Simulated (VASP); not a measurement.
Runs of VASP 6.6.1 on Fe. The structure is that of space group Im-3m (No. 229), or close to it. The cells are those of the table. 

```tsv
task	potentials or basis	cell	cutoff (eV)	second run	k mesh for the DOS	occupations for the DOS	gap on the mesh (eV)	pressure (GPa)
single point	VASP PAW PBE potentials, release 64 (Fe)	a = 2.388 Å, angles 109.5°, 1 atom	520	-	-	-	none	-0.5
single point	VASP PAW PBE potentials, release 64 (Fe)	a = 2.499 Å, angles 109.5°, 1 atom	520	-	-	-	none	-26.9
single point	VASP PAW PBE potentials, release 64 (Fe_sv)	a = 2.372 Å, angles 109.5°, 1 atom	600	valence_matched	-	-	none	(a)
single point	VASP PAW PBE potentials, release 64 (Fe)	a = 2.420 Å, angles 109.5°, 1 atom	520	-	-	-	none	-10.0
single point	VASP PAW PBE potentials, release 64 (Fe)	a = 2.372 Å, angles 109.5°, 1 atom	520	-	-	-	none	(b)
single point	VASP PAW PBE potentials, release 64 (Fe)	a = 2.413 Å, angles 109.5°, 1 atom	520	-	-	-	none	-8.2
single point	VASP PAW PBE potentials, release 64 (Fe)	a = 2.404 Å, angles 109.5°, 1 atom	520	-	-	-	none	-5.5
single point	VASP PAW PBE potentials, release 64 (Fe)	a = 2.356 Å, angles 109.5°, 1 atom	520	-	-	-	none	11.4
```

Alike in all rows: level PBE; no spin polarisation; k mesh 22 × 22 × 22; smearing gaussian 0.05 eV.

Task: Fill in the values left out.

Result: (a) 1.6; (b) 4.3.

Caveats: the run has no spin polarisation.

A gap of «none» marks levels without a gap at the run's occupations.

The runs don't all hold the same shells in valence.

Cost: 8 timed runs behind this (PBE single point) took 19 to 30 s of wall time each (median 26 s), on one MPI rank of AMD EPYC 7R13 (Zen 3) or Intel Xeon Platinum 8488C (Sapphire Rapids). Launch command: `mpirun -np 1 vasp_std > vasp.out`. The hosts were shared with other jobs, which can slow a run.
